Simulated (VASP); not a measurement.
Si2MoN4, 7 atoms in the cell. The cell holds a sheet with vacuum, 7 atoms: a = 2.893 Å, b = 2.893 Å, c = 37.800 Å, α = 90.00°, β = 90.00°, γ = 120.00°. 

- Program: VASP 6.6.1
- Task: single point
- Functional: PBE
- Dispersion: D4
- Potentials or basis: VASP PAW PBE potentials, release 64 (N, Si, Mo_sv)
- Cutoff: 520 eV
- k mesh: 18 × 18 × 1
- Occupations: gaussian, width 0.03 eV
- Spin: no spin polarisation
- Dipole correction: yes
- Further INCAR settings: ALGO = Normal; EDIFF = 1e-06; NBANDS = 30; NELMDL = -8

Potentials or basis: VASP PAW PBE potentials, release 64 (N, Si, Mo_sv).

Command:

```bash
$ cat potpaw_PBE.64/N/POTCAR potpaw_PBE.64/Si/POTCAR potpaw_PBE.64/Mo_sv/POTCAR > POTCAR
$ mpirun -np 1 vasp_std > vasp.out
```

Hardware: 1 thread of Oxide Virtual Turin-like Processor (shared host).

Problem. How long does it take, and how much memory?

Solution. Wall time 11 min on 1 thread of Oxide Virtual Turin-like Processor (shared host), peak memory 0.55 GiB. Counts: scf iterations 27, k points 37.
